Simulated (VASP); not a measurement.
# P (Fd-3m) in VASP: vibrations by perturbation theory with PBE

Aim: the vibrations by perturbation theory of P with PBE.

All numbers are computed with VASP 6.6.1; they aren't measurements. Logs are shortened: lines on timing, memory, paths and dates and some standing lists are left out, and cuts for length are marked.

**1. The cell of the first run**

The structure is cubic, space group Fd-3m (No. 227). Conventional cell: a = 5.486 Å, b = 5.486 Å, c = 5.486 Å, α = 90.00°, β = 90.00°, γ = 90.00°. P (site symmetry -43m) has 4 P at 2.38 Å within 3.1 Å.

This isn't the form of P at room conditions, which is orthorhombic.

**2. Vibrations by perturbation theory, PBE**

INCAR

```
SYSTEM = P
  PREC = Accurate
  ENCUT = 500
  EDIFF = 1E-8
  ISMEAR = -1
  SIGMA = 0.1
  LREAL = .False.
  LASPH = .True.
  NELM = 120
  ALGO = Normal
  ISIF = 2
  LWAVE = .False.
  LCHARG = .True.
  GGA = PE
  IBRION = 8
  NSW = 1
  GGA_COMPAT = .False.
```

KPOINTS

```
regular mesh
0
Gamma
  4 4 4
  0 0 0
```

POSCAR

```
P
1.0
    0.0000000000      2.7430200000      2.7430200000
    2.7430200000      0.0000000000      2.7430200000
    2.7430200000      2.7430200000      0.0000000000
P
2
Direct
    0.0000000000      0.0000000000      0.0000000000
    0.2500000000      0.2500000000      0.2500000000
```

Potentials or basis: VASP PAW PBE potentials, release 64 (P).

Run with:

```console
> cat potpaw_PBE.64/P/POTCAR > POTCAR
> mpirun -np 1 vasp_std > vasp.out
```

OUTCAR:

```text
SYSTEM = P
   PREC = Accurate
   ENCUT = 500
   EDIFF = 1E-8
   ISMEAR = -1
   LREAL = .False.
   LASPH = .True.
   NELM = 120
   ISIF = 2
   GGA = PE
   IBRION = 8
   NSW = 1

 ion  position               nearest neighbor table
   1  0.000  0.000  0.000-   2 2.38   2 2.38   2 2.38   2 2.38
   2  0.250  0.250  0.250-   1 2.38   1 2.38   1 2.38   1 2.38

  LATTYP: Found a face centered cubic cell.
 ALAT       =     5.4860400000

  Lattice vectors:

 A1 = (   0.0000000000,   2.7430200000,   2.7430200000)
 A2 = (   2.7430200000,   0.0000000000,   2.7430200000)
 A3 = (   2.7430200000,   2.7430200000,   0.0000000000)

Analysis of symmetry for initial positions (statically):
=====================================================================
 Subroutine PRICEL returns:
 Original cell was already a primitive cell.

 Routine SETGRP: Setting up the symmetry group for a
 face centered cubic supercell.

 Subroutine GETGRP returns: Found 48 space group operations
 (whereof 24 operations were pure point group operations)
 out of a pool of 48 trial point group operations.

The static configuration has the point symmetry T_d .
 The point group associated with its full space group is O_h .

Analysis of symmetry for dynamics (positions and initial velocities):
=====================================================================
 Subroutine PRICEL returns:
 Original cell was already a primitive cell.

 Routine SETGRP: Setting up the symmetry group for a
 face centered cubic supercell.

 Subroutine GETGRP returns: Found 48 space group operations
 (whereof 24 operations were pure point group operations)
 out of a pool of 48 trial point group operations.

The dynamic configuration has the point symmetry T_d .
 The point group associated with its full space group is O_h .
[... 238 lines left out ...]
  --------------------------------------------------------------------------------------
  -------------------------------------------------------------------------------------
  Total       -0.9373798     -0.9373798     -0.9373798      0.0000000      0.0000000      0.0000000
  in kB      -36.3839018    -36.3839018    -36.3839018      0.0000000      0.0000000      0.0000000
  external PRESSURE =     -36.3839018 kB  Pullay stress =       0.0000000 kB

 VOLUME and BASIS-vectors are now :
 -----------------------------------------------------------------------------
  energy-cutoff  :      500.00
  volume of cell :       41.28
      direct lattice vectors                 reciprocal lattice vectors
     0.000000000  2.743020000  2.743020000    -0.182280844  0.182280844  0.182280844
     2.743020000  0.000000000  2.743020000     0.182280844 -0.182280844  0.182280844
     2.743020000  2.743020000  0.000000000     0.182280844  0.182280844 -0.182280844

 POSITION                                       TOTAL-FORCE (eV/Angst)
 -----------------------------------------------------------------------------------
      0.00000      0.00000      0.00000        -0.000000     -0.000000      0.000000
      1.37151      1.37151      1.37151         0.000000      0.000000     -0.000000
 -----------------------------------------------------------------------------------
    total drift:                                0.000000      0.000000     -0.000000

  FREE ENERGIE OF THE ION-ELECTRON SYSTEM (eV)
  ---------------------------------------------------
  free  energy   TOTEN  =       -10.0195354973 eV

  energy  without entropy=      -10.0002891757  energy(sigma->0) =      -10.00991234

[... ionic steps 2 to 3 ...]

--------------------------------------- Ionic step        4  -------------------------------------------

 Free energy of the ion-electron system (eV)
  ---------------------------------------------------
  ---------------------------------------------------
  free energy    TOTEN  =        -0.04380889 eV

  energy without entropy =       -0.04380889

------------------------ aborting loop because EDIFF is reached ----------------------------------------

 INTERNAL STRAIN TENSOR  FOR ION    1  DIRECTION 1   (eV/Angst):
 -----------------------------------------------------------------------------
    -0.01485  0.00000  0.00000
     0.00000  0.01219 -4.16929
     0.00000 -4.16929  0.01219

 INTERNAL STRAIN TENSOR FOR ION    2 for displacements in x,y,z  (eV/Angst):
          X           Y           Z          XY          YZ          ZX
  --------------------------------------------------------------------------------
  x     0.00000     0.00000     0.00000     0.00000     4.16929     0.00000
  y     0.00000     0.00000     0.00000     0.00000     0.00000     4.16929
  z     0.00000     0.00000     0.00000     4.16929     0.00000     0.00000

 SECOND DERIVATIVES (NOT SYMMETRIZED)
 ------------------------------------
               1X          1Y          1Z          2X          2Y          2Z
  1X    -3.790496    0.000000    0.000000    3.790496    0.000000    0.000000
  1Y     0.000000   -3.790496    0.000000    0.000000    3.790496    0.000000
  1Z     0.000000    0.000000   -3.790496    0.000000    0.000000    3.790496
  2X     3.790496    0.000000    0.000000   -3.790496    0.000000    0.000000
  2Y     0.000000    3.790496    0.000000    0.000000   -3.790496    0.000000
  2Z     0.000000    0.000000    3.790496    0.000000    0.000000   -3.790496

 Eigenvectors and eigenvalues of the dynamical matrix
 ----------------------------------------------------

   1 f  =    7.734194 THz    48.595377 2PiTHz  257.984958 cm-1    31.986044 meV
             X         Y         Z           dx          dy          dz
      0.000000  0.000000  0.000000     0.000000   -0.707107    0.000000
      1.371510  1.371510  1.371510     0.000000    0.707107    0.000000
[... 21 lines left out ...]
   6 f  =    0.000000 THz     0.000000 2PiTHz    0.000000 cm-1     0.000000 meV
             X         Y         Z           dx          dy          dz
      0.000000  0.000000  0.000000     0.000000    0.000000    0.707107
      1.371510  1.371510  1.371510     0.000000    0.000000    0.707107

--------------------------------------------------------------------------------------------------------

 ELASTIC MODULI CONTR FROM IONIC RELAXATION (kBar)
 Direction    XX          YY          ZZ          XY          YZ          ZX
 --------------------------------------------------------------------------------
 XX           0.0000      0.0000      0.0000      0.0000      0.0000      0.0000
 YY           0.0000      0.0000      0.0000      0.0000      0.0000      0.0000
 ZZ           0.0000      0.0000      0.0000      0.0000      0.0000      0.0000
 XY           0.0000      0.0000      0.0000   -178.0011      0.0000      0.0000
 YZ           0.0000      0.0000      0.0000      0.0000   -178.0011      0.0000
 ZX           0.0000      0.0000      0.0000      0.0000      0.0000   -178.0011
 --------------------------------------------------------------------------------
```

OSZICAR:

```text
N       E                     dE             d eps       ncg     rms          rms(c)
DAV:   1     0.210482508659E+02    0.21048E+02   -0.45071E+03   144   0.892E+02
DAV:   2    -0.903995644772E+01   -0.30088E+02   -0.29288E+02   224   0.119E+02
DAV:   3    -0.100513943171E+02   -0.10114E+01   -0.10088E+01   177   0.234E+01
[... 24 lines left out ...]
RMM:   8    -0.438087923851E-01   -0.33820E-06    0.15478E-07   556   0.142E-04    0.469E-05
RMM:   9    -0.438088744800E-01   -0.82095E-07   -0.97406E-08   548   0.646E-05    0.543E-06
RMM:  10    -0.438088987325E-01   -0.24252E-07   -0.38659E-07   580   0.133E-05    0.253E-06
RMM:  11    -0.438088903207E-01    0.84118E-08   -0.16589E-07   519   0.967E-06    0.607E-07
RMM:  12    -0.438088854989E-01    0.48218E-08   -0.17963E-07   389   0.551E-06    0.215E-07
RMM:  13    -0.438088889517E-01   -0.34527E-08   -0.21720E-07   245   0.532E-06    0.463E-08
 Linear response finished
```

stdout:

```text
POSCAR found type information on POSCAR P
 POSCAR found :  1 types and       2 ions
 scaLAPACK will be used
 LDA part: xc-table for (Slater+PW92), standard interpolation
 POSCAR, INCAR and KPOINTS ok, starting setup
 FFT: planning ... GRIDC
 FFT: planning ... GRID_SOFT
 FFT: planning ... GRID
 WAVECAR not read
 entering main loop
 Linear response reoptimize wavefunctions to high precision
 Linear response DOF=           1
 Linear response progress:
 first order change of Fermi-energy   0.25288E-03
 force on displaced ion       1 direction 1 :  -3.790   0.000   0.000
 Linear response finished
```

Wall time 23 s (1 thread of Intel Xeon 8481C, shared host); peak memory 0.16 GiB.

Results:

| Property | Result |
| --- | --- |
| Highest phonon frequency at Γ | 258 cm⁻¹ |

Phonon frequencies in cm⁻¹ (negative: imaginary):
```csv
q point,frequencies
"(0.000, 0.000, 0.000)",0 0 0 258 258 258
```

Caveat: the k points lie up to 0.50 Å⁻¹ apart; the cell stands under pressure or tension, which shifts response properties.
